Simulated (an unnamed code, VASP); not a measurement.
One calculation of HgTe, two programs

```xyz
4
Lattice="2.9664 -3.4784 0.0000 2.9664 3.4784 0.0000 0.0000 0.0000 5.8782" Properties=species:S:1:pos:R:3 pbc="T T T"
Hg    2.8464    1.1691    4.4086
Hg    2.9664   -1.1691    1.4695
Te    2.9664   -1.8836    4.4086
Te    2.9664    1.8836    1.4695
```

Alike in both runs: task single point; functional PBE; k mesh 10 × 10 × 8; occupations gaussian, width 0.15 eV; no spin polarisation.

|  | VASP | unnamed code |
| --- | --- | --- |
| version | VASP 6.6.1 | unnamed code |
| potentials or method | VASP PAW PBE potentials, release 64 (Hg, Te), cutoff 520 eV | scalar-relativistic, plane waves, PAW |
| valence electrons in the cell | 36 | 72 |

VASP gave:

| Quantity | Value |
| --- | --- |
| gap on the k mesh at the Fermi level (eV) | none |
| pressure (GPa) | 0.2 |
| traceless stress, the component that is largest in VASP (GPa) | 0.31 |
| rms of the force components (eV/Å) | 0.140 |

Problem. Which values does the unnamed code return?

Solution. gap on the k mesh at the Fermi level (eV): none; pressure (GPa): 0.1; traceless stress, the component that is largest in VASP (GPa): 0.29; rms of the force components (eV/Å): 0.137.

Atom by atom the forces differ by 0.005 eV/Å (rms over components). A gap of «none» marks a metal or a gap that the smearing closes. The functional is the same, so the differences come from potentials, cutoffs and numerics. VASP's potentials hold 36 valence electrons a cell and the unnamed code's 72, so a difference there can come from the potentials and not from the codes.

Neither program's run includes spin-orbit coupling.

Cost of the runs:

- unnamed code: 30 s of wall time on 1 thread of an AMD EPYC 9R45 (Zen 5), started by `dft run input.yaml --threads 1 --pin off --max-ram 2560MiB --backend cpu --events-out ev --progress --plain --runs-dir out`.

Each time is that of a single run on a shared host, so it is rough. A run may also have computed things that aren't shown. The unnamed code was a development build. These times show the scale of the cost.
